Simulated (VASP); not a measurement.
# AlCu3 (P-4m2) in VASP: notebook

AlCu3 is run at these levels: r2SCAN; tasks: single point.

Everything below comes from runs of VASP 6.6.1. Logs are shortened: lines on timing, memory, paths and dates and some standing lists are left out, and cuts for length are marked.

### 1 The cell of the first run

It takes space group P-4m2 (No. 115, tetragonal). Conventional cell: a = 3.642 Å, b = 3.642 Å, c = 3.642 Å, α = 90.00°, β = 90.00°, γ = 90.00°. Al (site symmetry -4m2) has 12 Cu at 2.50 to 2.65 Å within 3.3 Å. Cu (site symmetry -4m2) has 8 Cu at 2.50 to 2.65 Å and 4 Al at 2.58 Å within 3.3 Å. Cu (site symmetry 2mm) has 4 Al at 2.50 to 2.65 Å and 8 Cu at 2.50 to 2.65 Å within 3.3 Å.

### 2 Single point, r2SCAN (atoms displaced along a vibrational mode)

Contents of POSCAR:

```
AlCu3
1.0
    3.6418163332      0.0000000000      0.0000000000
    0.0000000000      3.6418163332      0.0000000000
    0.0000000000      0.0000000000      3.6418163332
Al Cu
1 3
Direct
    0.0000000000      0.0000000000      0.0000000000
    0.5000000000      0.5000000000      0.0000000000
    0.5000000000      0.0000000000      0.5288317670
    0.0000000000      0.5000000000      0.4711682330
```

Contents of INCAR.step1:

```
  ALGO = Normal
  EDIFF = 1E-4
  ENCUT = 520
  GGA = PE
  ISMEAR = 0
  LASPH = True
  LCHARG = False
  LREAL = False
  LWAVE = True
  NBANDS = 26
  NELM = 100
  PREC = Accurate
  SIGMA = 0.15
```

Contents of INCAR.step2:

```
  ALGO = Normal
  EDIFF = 1E-7
  ENCUT = 520
  ISIF = 2
  ISMEAR = 0
  ISTART = 1
  LASPH = True
  LCHARG = False
  LMIXTAU = True
  LREAL = False
  LWAVE = False
  METAGGA = R2SCAN
  NBANDS = 26
  NELM = 100
  PREC = Accurate
  SIGMA = 0.15
```

Contents of KPOINTS:

```
k-points
0
Gamma
  14 14 14
```

Potentials or basis: VASP PAW PBE potentials, release 64 (Al, Cu).

The run is started by

```bash
$ cat potpaw_PBE.64/Al/POTCAR potpaw_PBE.64/Cu/POTCAR > POTCAR
$ cp INCAR.step1 INCAR
$ mpirun -np 1 vasp_std > vasp.out
$ cp INCAR.step2 INCAR
$ mpirun -np 1 vasp_std > vasp.out
```

OUTCAR:

```text
EDIFF = 1E-7
   ENCUT = 520
   ISIF = 2
   ISMEAR = 0
   ISTART = 1
   LASPH = True
   LREAL = False
   METAGGA = R2SCAN
   NELM = 100
   PREC = Accurate

 ion  position               nearest neighbor table
   1  0.000  0.000  0.000-   3 2.50   4 2.50   4 2.50   3 2.50   2 2.58   2 2.58   2 2.58   2 2.58
                             3 2.65   3 2.65   4 2.65   4 2.65
   2  0.500  0.500  0.000-   3 2.50   4 2.50   3 2.50   4 2.50   1 2.58   1 2.58   1 2.58   1 2.58
                             3 2.65   3 2.65   4 2.65   4 2.65
   3  0.500  0.000  0.529-   1 2.50   2 2.50   2 2.50   1 2.50   4 2.58   4 2.58   4 2.58   4 2.58
                             1 2.65   2 2.65   1 2.65   2 2.65
   4  0.000  0.500  0.471-   1 2.50   2 2.50   1 2.50   2 2.50   3 2.58   3 2.58   3 2.58   3 2.58
                             2 2.65   1 2.65   2 2.65   1 2.65

  LATTYP: Found a simple cubic cell.
 ALAT       =     3.6418163332

  Lattice vectors:

 A1 = (   3.6418163332,   0.0000000000,   0.0000000000)
 A2 = (   0.0000000000,   3.6418163332,   0.0000000000)
 A3 = (   0.0000000000,   0.0000000000,   3.6418163332)

Analysis of symmetry for initial positions (statically):
=====================================================================
 Subroutine PRICEL returns:
 Original cell was already a primitive cell.

 Routine SETGRP: Setting up the symmetry group for a
 simple cubic supercell.

 Subroutine GETGRP returns: Found  8 space group operations
 (whereof  8 operations were pure point group operations)
 out of a pool of 48 trial point group operations.

The static configuration has the point symmetry D_2d.

Analysis of symmetry for dynamics (positions and initial velocities):
=====================================================================
 Subroutine PRICEL returns:
 Original cell was already a primitive cell.

 Routine SETGRP: Setting up the symmetry group for a
 simple cubic supercell.

 Subroutine GETGRP returns: Found  8 space group operations
 (whereof  8 operations were pure point group operations)
 out of a pool of 48 trial point group operations.

The dynamic configuration has the point symmetry D_2d.

 Subroutine INISYM returns: Found  8 space group operations
 (whereof  8 operations are pure point group operations),
 and found     1 'primitive' translations

[... 97 lines left out ...]
   NELM   =    100;   NELMIN=  2; NELMDL=  0     # of ELM steps
   EDIFF  = 0.1E-06   stopping-criterion for ELM
   LREAL  =      F    real-space projection
   EDIFFG = 0.1E-05   stopping-criterion for IOM
   NSW    =      0    number of steps for IOM
   IBRION =     -1    ionic relax: 0-MD 1-quasi-New 2-CG
   NFREE  =      0    steps in history (QN), initial steepest desc. (CG)
   ISIF   =      2    stress and relaxation
   ISYM   =      2    0-nonsym 1-usesym 2-fastsym
   POTIM  = 0.5000    time-step for ionic-motion
   TEBEG  =    0.0;   TEEND  =   0.0 temperature during run
   PSTRESS=    0.0 pullay stress
   NELECT =      36.0000    total number of electrons
   NUPDOWN=      -1.0000    fix difference up-down
   EMIN   =  10.00;   EMAX   =-10.00  energy-range for DOS
   EFERMI =   0.00;   METHOD = LEGACY
   ISMEAR =     0;   SIGMA  =   0.15  broadening in eV -4-tet -1-fermi 0-gaus
   EFERMI_NEDOS =   21; number of points for ismear=-14 and -15
   IALGO  =     38    algorithm
   IMIX   =      4    mixing-type and parameters
     AMIX     =   0.40;   BMIX     =  1.00
     AMIX_MAG =   1.60;   BMIX_MAG =  1.00
  volume/ion in A,a.u.               =      12.08        81.49
  Fermi-wavevector in a.u.,A,eV,Ry     =   1.484309  2.804937 29.975987  2.203173
  Thomas-Fermi vector in A             =   2.597862
   LORBIT       =      0    0 simple, 1 ext, 2 COOP (PROOUT), +10 PAW based schemes
   METAGGA = R2SCAN    functional components
   LHFCALC =     F    Hartree Fock is set to
   AEXX    =    0.0000 exact exchange contribution
   IVDW    =     0    specifies the selected vdW correction
   LEPSILON=     F    determine dielectric tensor
   LRPA    =     F    only Hartree local field effects (RPA)
 non-spin polarized calculation
 Gauss-broadening in eV      SIGMA  =   0.15
  energy-cutoff  :      520.00
  volume of cell :       48.30
 maximum number of plane-waves:      1332
 NGX is ok and might be reduce to    28

 number of electron      36.0000001 magnetization

 Free energy of the ion-electron system (eV)
  ---------------------------------------------------
  ext. energy  EPLUGINS =         0.00000000
  ---------------------------------------------------
  free energy    TOTEN  =       -39.90657191 eV

  energy without entropy =      -39.89372157  energy(sigma->0) =      -39.90014674

 E-fermi :   8.5117     XC(G=0): -13.3303

 val. band max:        8.5097844007   @ k =   0.2857   0.0714   0.5000
 cond. band min:       8.5164162051   @ k =   0.2857   0.0000   0.5000
 fundamental gap:      0.0066318044
 Fermi energy:         8.5117124470

 k-point     1 :       0.0000    0.0000    0.0000
  band No.  band energies     occupation
      1      -2.6340      2.00000
      2       2.9464      2.00000
      3       3.4888      2.00000
      4       3.5236      2.00000
      5       3.8191      2.00000
      6       3.8191      2.00000
[... 685 lines left out ...]
     25      18.5715      0.00000
     26      18.9899      0.00000

 [... further k-points ...]

------------------------ aborting loop because EDIFF is reached ----------------------------------------

  FORCE on cell =-STRESS in cart. coord.  units (eV):
  Direction    XX          YY          ZZ          XY          YZ          ZX
  --------------------------------------------------------------------------------------
  -------------------------------------------------------------------------------------
  Total        0.3653514      0.3653514      0.3535301      0.0000000      0.0000000      0.0000000
  in kB       12.1190115     12.1190115     11.7268911      0.0000000      0.0000000      0.0000000
  external PRESSURE =      11.9883047 kB  Pullay stress =       0.0000000 kB

 VOLUME and BASIS-vectors are now :
 -----------------------------------------------------------------------------
  energy-cutoff  :      520.00
  volume of cell :       48.30
      direct lattice vectors                 reciprocal lattice vectors
     3.641816333  0.000000000  0.000000000     0.274588257  0.000000000  0.000000000
     0.000000000  3.641816333  0.000000000     0.000000000  0.274588257  0.000000000
     0.000000000  0.000000000  3.641816333     0.000000000  0.000000000  0.274588257

 POSITION                                       TOTAL-FORCE (eV/Angst)
 -----------------------------------------------------------------------------------
      0.00000      0.00000      0.00000        -0.000000     -0.000000      0.000000
      1.82091      1.82091      0.00000         0.000000      0.000000      0.000000
      1.82091      0.00000      1.92591         0.000000      0.000000     -0.695816
      0.00000      1.82091      1.71591        -0.000000      0.000000      0.695816
 -----------------------------------------------------------------------------------
    total drift:                                0.000000      0.000000      0.000000

  FREE ENERGIE OF THE ION-ELECTRON SYSTEM (eV)
  ---------------------------------------------------
  free  energy   TOTEN  =       -39.9065719149 eV

  energy  without entropy=      -39.8937215662  energy(sigma->0) =      -39.90014674
```

OUTCAR.step1:

```text
EDIFF = 1E-4
   ENCUT = 520
   GGA = PE
   ISMEAR = 0
[... 929 lines left out ...]
      0.00000      0.00000      0.00000        -0.000000      0.000000     -0.000000
      1.82091      1.82091      0.00000        -0.000000     -0.000000     -0.000000
      1.82091      0.00000      1.92591         0.000000      0.000000     -0.685449
      0.00000      1.82091      1.71591        -0.000000      0.000000      0.685449
 -----------------------------------------------------------------------------------
    total drift:                                0.000000      0.000000      0.000000

  FREE ENERGIE OF THE ION-ELECTRON SYSTEM (eV)
  ---------------------------------------------------
  free  energy   TOTEN  =       -15.5435275711 eV

  energy  without entropy=      -15.5301371697  energy(sigma->0) =      -15.53683237
```

Wall time 30 min (1 thread of Oxide Virtual Turin-like, shared host); peak memory 0.36 GiB.

Results:

```yaml
Free_energy: -39.9066 eV
Pressure: 1.2 GPa
Largest_force: 0.696 eV/Å
Band_gap_on_the_k_mesh: zero (bands 18 and 19 overlap by 5.86 eV)
```

Forces in eV/Å, atoms in the order of the input:
```
Al   0.000  0.000  0.000
Cu   0.000  0.000  0.000
Cu   0.000  0.000 -0.696
Cu   0.000  0.000  0.696
```

Levels at points of the mesh, in eV from the Fermi level:
| k point | band 16 | band 17 | band 18 | band 19 | band 20 | band 21 |
| --- | --- | --- | --- | --- | --- | --- |
| (0.00, 0.00, 0.00) | -2.16 | -0.29 | -0.29 | -0.19 | 4.50 | 4.57 |
| (0.50, 0.00, 0.00) | -2.60 | -2.16 | 3.79 | 3.96 | 4.05 | 4.10 |
| (0.00, 0.00, 0.50) | -2.62 | -2.18 | 3.94 | 3.94 | 4.13 | 4.13 |
| (0.50, 0.50, 0.00) | -2.78 | -2.41 | -1.32 | -1.32 | 6.59 | 6.76 |
| (0.00, 0.50, 0.50) | -2.78 | -2.43 | -1.29 | -1.28 | 6.44 | 6.68 |
| (0.50, 0.50, 0.50) | -2.38 | -2.34 | -2.34 | -1.39 | 1.50 | 1.88 |

Caveat: the cell differs from its parent crystal (atoms displaced along a vibrational mode); the PAW data sets were made with another functional, which shifts forces and pressure a little.

### 3 Single point, r2SCAN (atoms displaced along a vibrational mode)

POSCAR, as its differences from that of step 2:

```diff
@@ -10,3 +10,3 @@
     0.5000000000      0.5000000000      0.0000000000
-    0.5000000000      0.0000000000      0.5288317670
-    0.0000000000      0.5000000000      0.4711682330
+    0.5000000000      0.0000000000      0.5205941193
+    0.0000000000      0.5000000000      0.4794058807
```

Contents of INCAR.step1:

```
  ALGO = Normal
  EDIFF = 1E-4
  ENCUT = 520
  GGA = PE
  ISMEAR = 0
  LASPH = T
  LCHARG = F
  LREAL = F
  LWAVE = T
  NBANDS = 26
  NELM = 60
  PREC = Accurate
  SIGMA = 0.15
```

Contents of INCAR.step2:

```
  ALGO = Normal
  EDIFF = 1E-6
  ENCUT = 520
  ISIF = 2
  ISMEAR = 0
  ISTART = 1
  LASPH = T
  LCHARG = F
  LMIXTAU = T
  LREAL = F
  LWAVE = F
  METAGGA = R2SCAN
  NBANDS = 26
  NELM = 60
  PREC = Accurate
  SIGMA = 0.15
```

KPOINTS is that of step 2.

Potentials or basis: VASP PAW PBE potentials, release 64 (Al, Cu).

The run is started by

```bash
$ cat potpaw_PBE.64/Al/POTCAR potpaw_PBE.64/Cu/POTCAR > POTCAR
$ cp INCAR.step1 INCAR
$ mpirun -np 1 vasp_std > vasp.out
$ cp INCAR.step2 INCAR
$ mpirun -np 1 vasp_std > vasp.out
```

Wall time 27 min (1 thread of Oxide Virtual Turin-like, shared host); peak memory 0.37 GiB.

Results (log left out):

```yaml
Free_energy: -39.9416 eV
Pressure: 1.3 GPa
Largest_force: 0.482 eV/Å
Band_gap_on_the_k_mesh: zero (bands 18 and 19 overlap by 5.89 eV)
```

Forces on the atoms (eV/Å):
```
Al   0.000  0.000  0.000
Cu   0.000  0.000  0.000
Cu   0.000  0.000 -0.482
Cu   0.000  0.000  0.482
```

Levels at points of the mesh, in eV from the Fermi level:
```tsv
k point	band 15	band 16	band 17	band 18	band 19	band 20	band 21	band 22
(0.00, 0.00, 0.00)	-2.15	-2.15	-0.29	-0.29	-0.24	4.53	4.57	5.49
(0.50, 0.00, 0.00)	-2.98	-2.61	-2.15	3.87	3.96	4.07	4.10	4.97
(0.00, 0.00, 0.50)	-2.93	-2.62	-2.17	3.95	3.95	4.12	4.12	4.91
(0.50, 0.50, 0.00)	-3.02	-2.80	-2.42	-1.30	-1.30	6.62	6.74	6.74
(0.00, 0.50, 0.50)	-2.96	-2.81	-2.43	-1.29	-1.28	6.51	6.70	6.86
(0.50, 0.50, 0.50)	-3.01	-2.36	-2.34	-2.34	-1.42	1.51	1.89	1.90
```

Caveat: the cell differs from its parent crystal (atoms displaced along a vibrational mode); the PAW data sets were made with another functional, which shifts forces and pressure a little.
